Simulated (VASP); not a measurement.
# NbTeS in VASP: notebook, part 2 of 2

VASP 6.6.1. The steps go on from the part before.

### 3 Single point, PBE+D3(BJ) (layers slid over each other, then relaxed in part)

INCAR

```
PREC = Accurate ; ENCUT = 400
EDIFF = 1E-6 ; ISMEAR = 0
SIGMA = 0.1 ; LREAL = False
LASPH = True ; NELM = 120
ALGO = Normal ; ISIF = 2
LWAVE = False ; LCHARG = False
LDIPOL = True ; IDIPOL = 3
DIPOL = 0.5 0.5 0.390 ; GGA = PE
IVDW = 12 ; NBANDS = 34
GGA_COMPAT = False ; NELMDL = -8
```

KPOINTS

```
Automatic mesh
0
Gamma
  12 12 1
```

POSCAR

```
NbTeS
1.0
    3.4877321078      0.0000000000      0.0000000000
   -1.7438660539      3.0204646069      0.0000000000
    0.0000000000      0.0000000000     24.2555337289
Nb S Te
2 2 2
Direct
    0.0000000000      0.0000000000      0.2662314069
    0.1666666667      0.6666666667      0.5289558097
    0.3333333333      0.6666666667      0.3246457909
    0.5000000000      1.3333333333      0.5873355097
    0.3333333333      0.6666666667      0.1855246745
    0.5000000000      1.3333333333      0.4479360162
```

Potentials or basis: VASP PAW PBE potentials, release 64 (Nb_sv, S, Te).

The run is started by

```console
$ cat potpaw_PBE.64/Nb_sv/POTCAR potpaw_PBE.64/S/POTCAR potpaw_PBE.64/Te/POTCAR > POTCAR
$ mpirun -np 1 vasp_std > vasp.out
```

OUTCAR:

```text
PREC = Accurate
   ENCUT = 400
   EDIFF = 1E-6
   ISMEAR = 0
   LREAL = False
   LASPH = True
   NELM = 120
   ISIF = 2
   GGA = PE
   IVDW = 12
   NELMDL = -8
 IVDW          = 12

 ion  position               nearest neighbor table
   1  0.000  0.000  0.266-   3 2.46   3 2.46   3 2.46   5 2.81   5 2.81   5 2.81
   2  0.167  0.667  0.529-   4 2.46   4 2.46   4 2.46   6 2.81   6 2.81   6 2.81
   3  0.333  0.667  0.325-   1 2.46   1 2.46   1 2.46
   4  0.500  0.333  0.587-   2 2.46   2 2.46   2 2.46
   5  0.333  0.667  0.186-   1 2.81   1 2.81   1 2.81
   6  0.500  0.333  0.448-   2 2.81   2 2.81   2 2.81

  LATTYP: Found a hexagonal cell.
 ALAT       =     3.4877321078
 C/A-ratio  =     6.9545288971

  Lattice vectors:

 A1 = (   3.4877321078,   0.0000000000,   0.0000000000)
 A2 = (  -1.7438660539,   3.0204646069,   0.0000000000)
 A3 = (   0.0000000000,   0.0000000000,  24.2555337289)

Analysis of symmetry for initial positions (statically):
=====================================================================
 Subroutine PRICEL returns:
 Original cell was already a primitive cell.

 Routine SETGRP: Setting up the symmetry group for a
 hexagonal supercell.

 Subroutine GETGRP returns: Found  1 space group operations
 (whereof  1 operations were pure point group operations)
 out of a pool of 24 trial point group operations.

The static configuration has the point symmetry C_1 .

Analysis of symmetry for dynamics (positions and initial velocities):
=====================================================================
 Subroutine PRICEL returns:
 Original cell was already a primitive cell.

 Routine SETGRP: Setting up the symmetry group for a
 hexagonal supercell.

 Subroutine GETGRP returns: Found  1 space group operations
 (whereof  1 operations were pure point group operations)
 out of a pool of 24 trial point group operations.

The dynamic configuration has the point symmetry C_1 .

 Subroutine INISYM returns: Found  1 space group operations
 (whereof  1 operations are pure point group operations),
 and found     1 'primitive' translations

----------------------------------------------------------------------------------------

                                     Primitive cell

  volume of cell :     255.5217

  direct lattice vectors                    reciprocal lattice vectors
     3.487732108  0.000000000  0.000000000     0.286719269  0.165537447  0.000000000
    -1.743866054  3.020464607  0.000000000     0.000000000  0.331074894  0.000000000
     0.000000000  0.000000000 24.255533729     0.000000000  0.000000000  0.041227705

  length of vectors
     3.487732108  3.487732108 24.255533729     0.331074894  0.331074894  0.041227705

  position of ions in fractional coordinates (direct lattice)
     0.000000000  0.000000000  0.266231407
     0.166666667  0.666666667  0.528955810
     0.333333333  0.666666667  0.324645791
     0.500000000  0.333333333  0.587335510
     0.333333333  0.666666667  0.185524675
     0.500000000  0.333333333  0.447936016

  ion indices of the primitive-cell ions
   primitive index   ion index
                 1           1
                 2           2
                 3           3
                 4           4
[... 55 lines left out ...]
 [... further k-points ...]
   k-points           NKPTS =     74   k-points in BZ     NKDIM =     74   number of bands    NBANDS=     34
   number of dos      NEDOS =    301   number of ions     NIONS =      6
   total plane-waves  NPLWV =  92160
   dimension x,y,z NGX =    24 NGY =   24 NGZ =  160
   dimension x,y,z NGXF=    48 NGYF=   48 NGZF=  320
   ions per type =               2   2   2
   NGX,Y,Z   is equivalent  to a cutoff of  11.44, 11.44, 10.97 a.u.
   NGXF,Y,Z  is equivalent  to a cutoff of  22.88, 22.88, 21.93 a.u.
 SYSTEM =  unknown system
   PREC   = accura    normal or accurate (medium, high low for compatibility)
   ISTART =      0    job   : 0-new  1-cont  2-samecut
   ICHARG =      2    charge: 1-file 2-atom 10-const
   ISPIN  =      1    spin polarized calculation?
   LNONCOLLINEAR =      F non collinear calculations
   LSORBIT =      F    spin-orbit coupling
   LASPH  =      T    aspherical Exc in radial PAW
   ENCUT  =  400.0 eV  29.40 Ry    5.42 a.u.   5.69  5.69 39.55*2*pi/ulx,y,z
   NELM   =    120;   NELMIN=  2; NELMDL= -8     # of ELM steps
   EDIFF  = 0.1E-05   stopping-criterion for ELM
   LREAL  =      F    real-space projection
   EDIFFG = 0.1E-04   stopping-criterion for IOM
   NSW    =      0    number of steps for IOM
   IBRION =     -1    ionic relax: 0-MD 1-quasi-New 2-CG
   NFREE  =      0    steps in history (QN), initial steepest desc. (CG)
   ISIF   =      2    stress and relaxation
   ISYM   =      2    0-nonsym 1-usesym 2-fastsym
   POTIM  = 0.5000    time-step for ionic-motion
   TEBEG  =    0.0;   TEEND  =   0.0 temperature during run
   PSTRESS=    0.0 pullay stress
   NELECT =      50.0000    total number of electrons
   NUPDOWN=      -1.0000    fix difference up-down
   EMIN   =  10.00;   EMAX   =-10.00  energy-range for DOS
   EFERMI =   0.00;   METHOD = LEGACY
   ISMEAR =     0;   SIGMA  =   0.10  broadening in eV -4-tet -1-fermi 0-gaus
   EFERMI_NEDOS =   21; number of points for ismear=-14 and -15
   IALGO  =     38    algorithm
   IMIX   =      4    mixing-type and parameters
     AMIX     =   0.40;   BMIX     =  1.00
     AMIX_MAG =   1.60;   BMIX_MAG =  1.00
  volume/ion in A,a.u.               =      42.59       287.39
  Fermi-wavevector in a.u.,A,eV,Ry     =   0.950435  1.796061 12.290497  0.903326
  Thomas-Fermi vector in A             =   2.078811
   LORBIT       =      0    0 simple, 1 ext, 2 COOP (PROOUT), +10 PAW based schemes
   GGA     = PE    functional components
   LHFCALC =     F    Hartree Fock is set to
   AEXX    =    0.0000 exact exchange contribution
   IVDW    =    12    specifies the selected vdW correction
   LEPSILON=     F    determine dielectric tensor
   LRPA    =     F    only Hartree local field effects (RPA)
 non-spin polarized calculation
 Gauss-broadening in eV      SIGMA  =   0.10
  energy-cutoff  :      400.00
  volume of cell :      255.52
 maximum number of plane-waves:      4673
   NGX = 11   NGY = 11   NGZ = 79

 dipolmoment           0.000000      0.000000     -0.362679 electrons x Angstroem

 number of electron      50.0000002 magnetization

 dipolmoment           0.000000      0.000000      0.035873 electrons x Angstroem

 Free energy of the ion-electron system (eV)
  ---------------------------------------------------
  ext. energy  EPLUGINS =         0.00000000
  ---------------------------------------------------
  free energy    TOTEN  =       -39.32378821 eV

  energy without entropy =      -39.28190305  energy(sigma->0) =      -39.30284563

 E-fermi :   1.4814     XC(G=0):  -5.9392

 val. band max:        1.4806424211   @ k =  -0.2500   0.2500   0.0000
 cond. band min:       1.4887689979   @ k =   0.0000   0.2500   0.0000
 fundamental gap:      0.0081265767
 Fermi energy:         1.4813702000

 k-point     1 :       0.0000    0.0000    0.0000
  band No.  band energies     occupation
      1     -53.5658      2.00000
      2     -53.5348      2.00000
      3     -29.6707      2.00000
      4     -29.6420      2.00000
      5     -29.5555      2.00000
      6     -29.5532      2.00000
[... 877 lines left out ...]
     33       5.2337      0.00000
     34       5.2629      0.00000

 [... further k-points ...]

------------------------ aborting loop because EDIFF is reached ----------------------------------------

 vacuum level on the upper side and lower side of the slab       (xc-potential included)         0.141        -0.467

 Edisp (eV)   -2.49201

 E8    (eV) :    -1.1354

  FORCE on cell =-STRESS in cart. coord.  units (eV):
  Direction    XX          YY          ZZ          XY          YZ          ZX
  --------------------------------------------------------------------------------------
  -------------------------------------------------------------------------------------
  Total      -0.73862    -0.65504    -0.24492    -0.03147    -0.14574     0.21045
  in kB      -4.63130    -4.10721    -1.53572    -0.19731    -0.91385     1.31958
  external pressure =       -3.42 kB  Pullay stress =        0.00 kB

 VOLUME and BASIS-vectors are now :
 -----------------------------------------------------------------------------
  energy-cutoff  :      400.00
  volume of cell :      255.52
      direct lattice vectors                 reciprocal lattice vectors
     3.487732108  0.000000000  0.000000000     0.286719269  0.165537447  0.000000000
    -1.743866054  3.020464607  0.000000000     0.000000000  0.331074894  0.000000000
     0.000000000  0.000000000 24.255533729     0.000000000  0.000000000  0.041227705

 POSITION                                       TOTAL-FORCE (eV/Angst)
 -----------------------------------------------------------------------------------
      0.00000      0.00000      6.45758         0.040333     -0.007263      0.008383
     -0.58129      2.01364     12.83011         0.024261     -0.012983      0.002947
     -0.00000      2.01364      7.87446        -0.137329      0.051299     -0.012314
      1.16258      1.00682     14.24614        -0.000086     -0.003278     -0.008730
     -0.00000      2.01364      4.50000         0.011022     -0.001891      0.002721
      1.16258      1.00682     10.86493         0.061799     -0.025883      0.006992
 -----------------------------------------------------------------------------------
    total drift:                               -0.000227      0.000047     -0.000286

  FREE ENERGIE OF THE ION-ELECTRON SYSTEM (eV)
  ---------------------------------------------------
  free  energy   TOTEN  =       -41.8157953677 eV

  energy  without entropy=      -41.7739102056  energy(sigma->0) =      -41.79485279

 vacuum level on the upper side and lower side of the slab         6.895         6.266
```

It took 19 min on 1 thread of Oxide Virtual Turin-like, shared host; peak memory 0.53 GiB.

Results:

```yaml
Free_energy: -41.8158 eV
Largest_force: 0.147 eV/Å
Band_gap_on_the_k_mesh: zero (bands 25 and 26 overlap by 1.12 eV)
Dispersion_energy_per_atom: -0.415 eV
```

Forces in eV/Å, atoms in the order of the input:
```
Nb   0.040 -0.007  0.008
Nb   0.024 -0.013  0.003
S   -0.137  0.051 -0.012
S    0.000 -0.003 -0.009
Te   0.011 -0.002  0.003
Te   0.062 -0.026  0.007
```

Levels at points of the mesh, in eV from the Fermi level:
| k point | band 23 | band 24 | band 25 | band 26 | band 27 | band 28 |
| --- | --- | --- | --- | --- | --- | --- |
| (0.00, 0.00, 0.00) | -0.41 | -0.41 | 0.80 | 1.21 | 2.73 | 2.80 |
| (0.50, 0.00, 0.00) | -0.58 | -0.45 | -0.29 | -0.17 | 2.35 | 2.38 |
| (0.00, 0.50, 0.00) | -0.56 | -0.49 | -0.29 | -0.20 | 2.36 | 2.37 |
| (0.50, 0.50, 0.00) | -0.57 | -0.46 | -0.34 | -0.27 | 2.35 | 2.38 |

Caveat: the cell differs from its parent crystal (layers slid over each other, then relaxed in part); spin-orbit coupling is left out, which moves the levels of the heavy elements.
